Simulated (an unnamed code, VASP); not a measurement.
Mg in VASP and in the unnamed code

INCAR

```
PREC     = Accurate       # precision mode
ENCUT    = 600            # plane-wave cutoff, eV
EDIFF    = 1E-6           # SCF threshold, eV
ISMEAR   = 0              # smearing method
SIGMA    = 0.1            # smearing width, eV
LREAL    = F              # projectors in reciprocal space
LASPH    = T              # aspherical terms in the spheres
NELM     = 80             # most SCF steps
ALGO     = Fast           # electronic algorithm
ISIF     = 3              # what is computed and relaxed
LWAVE    = F              # write WAVECAR
LCHARG   = F              # write CHGCAR
GGA      = PE             # functional
IBRION   = 2              # ionic algorithm
NSW      = 90             # ionic steps
EDIFFG   = -0.0325        # ionic threshold
```

The input KPOINTS:

```
regular mesh
0
Gamma
  6 6 2
```

POSCAR

```
Mg
1.0
    3.1612845519      0.0000000000      0.0000000000
   -1.5806422760      2.7377527305      0.0000000000
    0.0000000000      0.0000000000     15.1121620080
Mg
4
Direct
    0.6666666667      0.3333333333      0.0000000000
    0.0000000000      0.0000000000      0.8260493765
    0.0000000000      0.0000000000      0.5000000000
    0.0000000000      0.0000000000      0.1739506235
```

Input for the unnamed code:

```yaml
crystal:
  lattice:
    - [3.1612845519, 0.0, 0.0]
    - [-1.580642276, 2.7377527305, 0.0]
    - [0.0, 0.0, 15.112162008]
  atoms:
    - { symbol: Mg, position: [0.6666666667, 0.3333333333, 0.0] }
    - { symbol: Mg, position: [0.0, 0.0, 0.8260493765] }
    - { symbol: Mg, position: [0.0, 0.0, 0.5] }
    - { symbol: Mg, position: [0.0, 0.0, 0.1739506235] }
basis:
  ecutwfc: 420
kpoints:
  mp_grid: { grid: [6, 6, 2] }
hamiltonian:
  xc: pbe
scf:
  occupations: { method: gaussian, width: 0.1 }
output:
  forces: true
  stress: true
  eigenvalues: true
relax:
  adjacent_minimum: "off"
  f_tol: 0.0325
  max_steps: 70
  cell: { stress_tol: 0.24 }
```

Alike in both runs: task relaxation of cell and atoms; functional PBE; k mesh 6 × 6 × 2; occupations gaussian, width 0.1 eV; no spin polarisation.

|  | VASP | unnamed code |
| --- | --- | --- |
| version | VASP 6.6.1 | unnamed code |
| potentials or method | VASP PAW PBE potentials, release 64 (Mg), cutoff 600 eV | scalar-relativistic, plane waves, PAW |
| valence electrons in the cell | 8 | 40 |

```csv
,VASP,unnamed code,unnamed code less VASP
"gap on the k mesh at the Fermi level, each at its own relaxed structure (eV)",none,none,-
relaxed volume (Å³/atom),24.50,24.52,+0.018
relaxed cell length with the largest relative difference (Å),3.108,3.109,+0.0013
```

A gap of «none» marks a metal or a gap that the smearing closes. VASP's potentials hold 8 valence electrons a cell and the unnamed code's 40, so a difference there can come from the potentials and not from the codes.

The k mesh is coarse, so the values compare programs but aren't converged. Noted on VASP's run: the volume moved by over 15 %.

Run times:

- unnamed code: 38 s of wall time on 2 threads of an Intel Xeon at 2.5 GHz (Skylake/Cascade Lake), started by `dft run input.yaml --threads 2 --pin off --max-ram 5120MiB --backend cpu --events-out ev --progress --plain --runs-dir out`.

Each time is that of a single run on a host shared with other jobs, which can slow it. The unnamed code's time covers its whole relaxation, of 10 steps. The unnamed code was a development build. These times show the scale of the cost.
